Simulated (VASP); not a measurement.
# AlGeO2 (Fd-3m) in VASP: single point with r2SCAN

Aim: the single point of AlGeO2 with r2SCAN.

Program: VASP 6.6.1. These are calculated values, not measurements. Logs are shortened: lines on timing, memory, paths and dates and some standing lists are left out, and cuts for length are marked.

## (1) The cell of the first run

Symmetry: Fd-3m, No. 227, cubic system. The conventional cell has a = 7.870 Å, b = 7.870 Å, c = 7.870 Å, α = 90.00°, β = 90.00°, γ = 90.00°. O (site symmetry -3m) has 2 Al at 1.70 Å within 2.3 Å. Al (site symmetry -43m) has 4 O at 1.70 Å within 2.3 Å. Ge (site symmetry -43m) has 12 O at 3.26 Å and 4 Ge at 3.41 Å and 10 Al at 3.41 to 3.93 Å within 4.3 Å.

## (2) Single point, r2SCAN

The input, POSCAR:

```
AlGeO2
1.0
    0.0000000000      3.9348271502      3.9348271502
    3.9348271502      0.0000000000      3.9348271502
    3.9348271502      3.9348271502      0.0000000000
O Al Ge
4 2 2
Direct
    0.1250000000      0.1250000000      0.1250000000
    0.6250000000      0.1250000000      0.1250000000
    0.1250000000      0.1250000000      0.6250000000
    0.1250000000      0.6250000000      0.1250000000
    0.0000000000      0.0000000000      0.0000000000
    0.2500000000      0.2500000000      0.2500000000
    0.5000000000      0.5000000000      0.5000000000
    0.7500000000      0.7500000000      0.7500000000
```

The input, INCAR.step1:

```
  ALGO = Normal
  EDIFF = 1E-5
  ENCUT = 660
  GGA = PE
  GGA_COMPAT = F
  ISMEAR = 1
  LASPH = T
  LCHARG = F
  LREAL = F
  LWAVE = T
  NBANDS = 39
  NELM = 120
  PREC = Accurate
  SIGMA = 0.0556
```

The input, INCAR.step2:

```
  ALGO = Normal
  EDIFF = 1E-6
  ENCUT = 660
  GGA_COMPAT = F
  ISIF = 2
  ISMEAR = 1
  ISTART = 1
  LASPH = T
  LCHARG = F
  LMIXTAU = T
  LREAL = F
  LWAVE = F
  METAGGA = R2SCAN
  NBANDS = 39
  NELM = 120
  PREC = Accurate
  SIGMA = 0.0556
```

The input, KPOINTS:

```
k-points
0
Gamma
  8 8 8
```

Potentials or basis: VASP PAW PBE potentials, release 64 (O, Al, Ge_d).

Started as:

```bash
$ cat potpaw_PBE.64/O/POTCAR potpaw_PBE.64/Al/POTCAR potpaw_PBE.64/Ge_d/POTCAR > POTCAR
$ cp INCAR.step1 INCAR
$ mpirun -np 1 vasp_std > vasp.out
$ cp INCAR.step2 INCAR
$ mpirun -np 1 vasp_std > vasp.out
```

OUTCAR:

```text
EDIFF = 1E-6
   ENCUT = 660
   ISIF = 2
   ISMEAR = 1
   ISTART = 1
   LASPH = T
   LREAL = F
   METAGGA = R2SCAN
   NELM = 120
   PREC = Accurate

 ion  position               nearest neighbor table
   1  0.125  0.125  0.125-   5 1.70   6 1.70
   2  0.625  0.125  0.125-   5 1.70   6 1.70
   3  0.125  0.125  0.625-   5 1.70   6 1.70
   4  0.125  0.625  0.125-   5 1.70   6 1.70
   5  0.000  0.000  0.000-   2 1.70   3 1.70   4 1.70   1 1.70
   6  0.250  0.250  0.250-   2 1.70   3 1.70   4 1.70   1 1.70
   7  0.500  0.500  0.500-
   8  0.750  0.750  0.750-

  LATTYP: Found a face centered cubic cell.
 ALAT       =     7.8696543004

  Lattice vectors:

 A1 = (   0.0000000000,   3.9348271502,   3.9348271502)
 A2 = (   3.9348271502,   0.0000000000,   3.9348271502)
 A3 = (   3.9348271502,   3.9348271502,   0.0000000000)

Analysis of symmetry for initial positions (statically):
=====================================================================
 Subroutine PRICEL returns:
 Original cell was already a primitive cell.

 Routine SETGRP: Setting up the symmetry group for a
 face centered cubic supercell.

 Subroutine GETGRP returns: Found 48 space group operations
 (whereof 24 operations were pure point group operations)
 out of a pool of 48 trial point group operations.

The static configuration has the point symmetry T_d .
 The point group associated with its full space group is O_h .

Analysis of symmetry for dynamics (positions and initial velocities):
=====================================================================
 Subroutine PRICEL returns:
 Original cell was already a primitive cell.

 Routine SETGRP: Setting up the symmetry group for a
 face centered cubic supercell.

 Subroutine GETGRP returns: Found 48 space group operations
 (whereof 24 operations were pure point group operations)
 out of a pool of 48 trial point group operations.

The dynamic configuration has the point symmetry T_d .
 The point group associated with its full space group is O_h .

 Subroutine INISYM returns: Found 48 space group operations
 (whereof 24 operations are pure point group operations),
 and found     1 'primitive' translations

----------------------------------------------------------------------------------------

                                     Primitive cell

  volume of cell :     121.8448

  direct lattice vectors                    reciprocal lattice vectors
     0.000000000  3.934827150  3.934827150    -0.127070385  0.127070385  0.127070385
     3.934827150  0.000000000  3.934827150     0.127070385 -0.127070385  0.127070385
     3.934827150  3.934827150  0.000000000     0.127070385  0.127070385 -0.127070385

  length of vectors
     5.564685921  5.564685921  5.564685921     0.220092363  0.220092363  0.220092363

  position of ions in fractional coordinates (direct lattice)
     0.125000000  0.125000000  0.125000000
     0.625000000  0.125000000  0.125000000
     0.125000000  0.125000000  0.625000000
     0.125000000  0.625000000  0.125000000
     0.000000000  0.000000000  0.000000000
     0.250000000  0.250000000  0.250000000
     0.500000000  0.500000000  0.500000000
     0.750000000  0.750000000  0.750000000

  ion indices of the primitive-cell ions
   primitive index   ion index
                 1           1
                 2           2
                 3           3
                 4           4
                 5           5
                 6           6
                 7           7
                 8           8

----------------------------------------------------------------------------------------

 KPOINTS: k-points

Automatic generation of k-mesh.
 Grid dimensions read from file:
 generate k-points for:    8    8    8

 Generating k-lattice:

  Cartesian coordinates                     Fractional coordinates (reciprocal lattice)
    -0.015883798  0.015883798  0.015883798     0.125000000  0.000000000  0.000000000
     0.015883798 -0.015883798  0.015883798     0.000000000  0.125000000  0.000000000
     0.015883798  0.015883798 -0.015883798     0.000000000  0.000000000  0.125000000

  Length of vectors
     0.027511545  0.027511545  0.027511545

  Shift w.r.t. Gamma in fractional coordinates (k-lattice)
     0.000000000  0.000000000  0.000000000

 Subroutine IBZKPT returns following result:
 ===========================================

 Found     29 irreducible k-points:

 Following reciprocal coordinates:
            Coordinates               Weight
  0.000000  0.000000  0.000000      1.000000
  0.125000  0.000000  0.000000      8.000000
  0.250000  0.000000  0.000000      8.000000
  0.375000  0.000000  0.000000      8.000000
  0.500000  0.000000  0.000000      4.000000
  0.125000  0.125000  0.000000      6.000000
[... 16 lines left out ...]
  0.500000  0.250000  0.125000     48.000000
 -0.375000  0.250000  0.125000     24.000000
 [... further k-points ...]
   k-points           NKPTS =     29   k-points in BZ     NKDIM =     29   number of bands    NBANDS=     39
   number of dos      NEDOS =    301   number of ions     NIONS =      8
   total plane-waves  NPLWV = 110592
   dimension x,y,z NGX =    48 NGY =   48 NGZ =   48
   dimension x,y,z NGXF=    96 NGYF=   96 NGZF=   96
   ions per type =               4   2   2
   NGX,Y,Z   is equivalent  to a cutoff of  14.34, 14.34, 14.34 a.u.
   NGXF,Y,Z  is equivalent  to a cutoff of  28.68, 28.68, 28.68 a.u.
 SYSTEM =  unknown system
   PREC   = accura    normal or accurate (medium, high low for compatibility)
   ISTART =      1    job   : 0-new  1-cont  2-samecut
   ICHARG =      0    charge: 1-file 2-atom 10-const
   ISPIN  =      1    spin polarized calculation?
   LNONCOLLINEAR =      F non collinear calculations
   LSORBIT =      F    spin-orbit coupling
   LASPH  =      T    aspherical Exc in radial PAW
   ENCUT  =  660.0 eV  48.51 Ry    6.96 a.u.  11.66 11.66 11.66*2*pi/ulx,y,z
   NELM   =    120;   NELMIN=  2; NELMDL=  0     # of ELM steps
   EDIFF  = 0.1E-05   stopping-criterion for ELM
   LREAL  =      F    real-space projection
   EDIFFG = 0.1E-04   stopping-criterion for IOM
   NSW    =      0    number of steps for IOM
   IBRION =     -1    ionic relax: 0-MD 1-quasi-New 2-CG
   NFREE  =      0    steps in history (QN), initial steepest desc. (CG)
   ISIF   =      2    stress and relaxation
   ISYM   =      2    0-nonsym 1-usesym 2-fastsym
   POTIM  = 0.5000    time-step for ionic-motion
   TEBEG  =    0.0;   TEEND  =   0.0 temperature during run
   PSTRESS=    0.0 pullay stress
   NELECT =      58.0000    total number of electrons
   NUPDOWN=      -1.0000    fix difference up-down
   EMIN   =  10.00;   EMAX   =-10.00  energy-range for DOS
   EFERMI =   0.00;   METHOD = LEGACY
   ISMEAR =     1;   SIGMA  =   0.06  broadening in eV -4-tet -1-fermi 0-gaus
   EFERMI_NEDOS =   21; number of points for ismear=-14 and -15
   IALGO  =     38    algorithm
   IMIX   =      4    mixing-type and parameters
     AMIX     =   0.40;   BMIX     =  1.00
     AMIX_MAG =   1.60;   BMIX_MAG =  1.00
  volume/ion in A,a.u.               =      15.23       102.78
  Fermi-wavevector in a.u.,A,eV,Ry     =   1.278248  2.415539 22.230808  1.633918
  Thomas-Fermi vector in A             =   2.410802
   LORBIT       =      0    0 simple, 1 ext, 2 COOP (PROOUT), +10 PAW based schemes
   METAGGA = R2SCAN    functional components
   LHFCALC =     F    Hartree Fock is set to
   AEXX    =    0.0000 exact exchange contribution
   IVDW    =     0    specifies the selected vdW correction
   LEPSILON=     F    determine dielectric tensor
   LRPA    =     F    only Hartree local field effects (RPA)
 non-spin polarized calculation
 Methfessel and Paxton  Order N= 1 SIGMA  =   0.06
  energy-cutoff  :      660.00
  volume of cell :      121.84
 maximum number of plane-waves:      4723
   NGX = 23   NGY = 23   NGZ = 23

 number of electron      58.0000011 magnetization

 Free energy of the ion-electron system (eV)
  ---------------------------------------------------
  ext. energy  EPLUGINS =         0.00000000
  ---------------------------------------------------
  free energy    TOTEN  =       -77.71771828 eV

  energy without entropy =      -77.71669039  energy(sigma->0) =      -77.71737565

 E-fermi :   3.2847     XC(G=0): -10.3222

 val. band max:        3.2834370249   @ k =  -0.2500   0.5000   0.2500
 cond. band min:       3.3093602082   @ k =   0.3750   0.2500   0.0000
 fundamental gap:      0.0259231833
 Fermi energy:         3.2846750529

 k-point     1 :       0.0000    0.0000    0.0000
  band No.  band energies     occupation
      1     -23.0540      2.00000
      2     -23.0540      2.00000
      3     -23.0540      2.00000
      4     -23.0471      2.00000
      5     -23.0471      2.00000
      6     -23.0392      2.00000
[... 31 lines left out ...]
     38      11.5707      0.00000
     39      13.6027      0.00000

 k-point     2 :       0.1250    0.0000    0.0000
  band No.  band energies     occupation
      1     -23.0542      2.00000
      2     -23.0542      2.00000
      3     -23.0538      2.00000
      4     -23.0468      2.00000
      5     -23.0468      2.00000
      6     -23.0394      2.00000
[... 31 lines left out ...]
     38      11.9368      0.00000
     39      13.6617      0.00000

 k-point     3 :       0.2500    0.0000    0.0000
  band No.  band energies     occupation
      1     -23.0546      2.00000
      2     -23.0546      2.00000
      3     -23.0532      2.00000
      4     -23.0462      2.00000
      5     -23.0462      2.00000
      6     -23.0401      2.00000
[... 832 lines left out ...]
 k-point    23 :       0.5000    0.2500    0.1250
  band No.  band energies     occupation
      1     -23.0558      2.00000
      2     -23.0554      2.00000
      3     -23.0509      2.00000
      4     -23.0451      2.00000
      5     -23.0444      2.00000
      6     -23.0431      2.00000
[... 31 lines left out ...]
     38      13.3979      0.00000
     39      13.5617      0.00000

 k-point    24 :      -0.3750    0.2500    0.1250
  band No.  band energies     occupation
      1     -23.0561      2.00000
      2     -23.0555      2.00000
      3     -23.0503      2.00000
      4     -23.0447      2.00000
      5     -23.0443      2.00000
      6     -23.0433      2.00000
[... 31 lines left out ...]
     38      13.6470      0.00000
     39      13.6504      0.00000

 [... further k-points ...]

------------------------ aborting loop because EDIFF is reached ----------------------------------------

  FORCE on cell =-STRESS in cart. coord.  units (eV):
  Direction    XX          YY          ZZ          XY          YZ          ZX
  --------------------------------------------------------------------------------------
  -------------------------------------------------------------------------------------
  Total       -0.0953383     -0.0953383     -0.0953383      0.0000000      0.0000000      0.0000000
  in kB       -1.2536351     -1.2536351     -1.2536351      0.0000000      0.0000000      0.0000000
  external PRESSURE =      -1.2536351 kB  Pullay stress =       0.0000000 kB

 VOLUME and BASIS-vectors are now :
 -----------------------------------------------------------------------------
  energy-cutoff  :      660.00
  volume of cell :      121.84
      direct lattice vectors                 reciprocal lattice vectors
     0.000000000  3.934827150  3.934827150    -0.127070385  0.127070385  0.127070385
     3.934827150  0.000000000  3.934827150     0.127070385 -0.127070385  0.127070385
     3.934827150  3.934827150  0.000000000     0.127070385  0.127070385 -0.127070385

 POSITION                                       TOTAL-FORCE (eV/Angst)
 -----------------------------------------------------------------------------------
      0.98371      0.98371      0.98371         0.000000      0.000000      0.000000
      0.98371      2.95112      2.95112         0.000000      0.000000      0.000000
      2.95112      2.95112      0.98371         0.000000      0.000000      0.000000
      2.95112      0.98371      2.95112         0.000000      0.000000      0.000000
      0.00000      0.00000      0.00000        -0.000000     -0.000000      0.000000
      1.96741      1.96741      1.96741         0.000000      0.000000     -0.000000
      3.93483      3.93483      3.93483         0.000000      0.000000     -0.000000
      5.90224      5.90224      5.90224         0.000000      0.000000      0.000000
 -----------------------------------------------------------------------------------
    total drift:                               -0.000000      0.000000      0.000000

  FREE ENERGIE OF THE ION-ELECTRON SYSTEM (eV)
  ---------------------------------------------------
  free  energy   TOTEN  =       -77.7177182848 eV

  energy  without entropy=      -77.7166903890  energy(sigma->0) =      -77.71737565
```

Wall time 18 min (1 thread of Oxide Virtual Turin-like, shared host); peak memory 0.43 GiB.

Results:

* Free energy: -77.7177 eV
* Pressure: -0.1 GPa
* Band gap on the k mesh: zero (bands 29 and 30 overlap by 0.91 eV)

Levels at points of the mesh, in eV from the Fermi level:
| k point | band 26 | band 27 | band 28 | band 29 | band 30 | band 31 | band 32 | band 33 |
| --- | --- | --- | --- | --- | --- | --- | --- | --- |
| (0.00, 0.00, 0.00) | -1.21 | -1.21 | -1.21 | -0.50 | -0.50 | -0.50 | 3.02 | 3.02 |
| (0.50, 0.00, 0.00) | -1.97 | -1.97 | -1.20 | -0.28 | 0.42 | 0.42 | 2.85 | 2.85 |
| (0.50, 0.50, 0.00) | -2.40 | -1.70 | -1.70 | 0.41 | 0.41 | 1.33 | 1.33 | 2.90 |

Caveat: the PAW data sets were made with another functional, which shifts forces and pressure a little.

The gap in the log of VASP goes by the Fermi energy; the results here count the filled bands.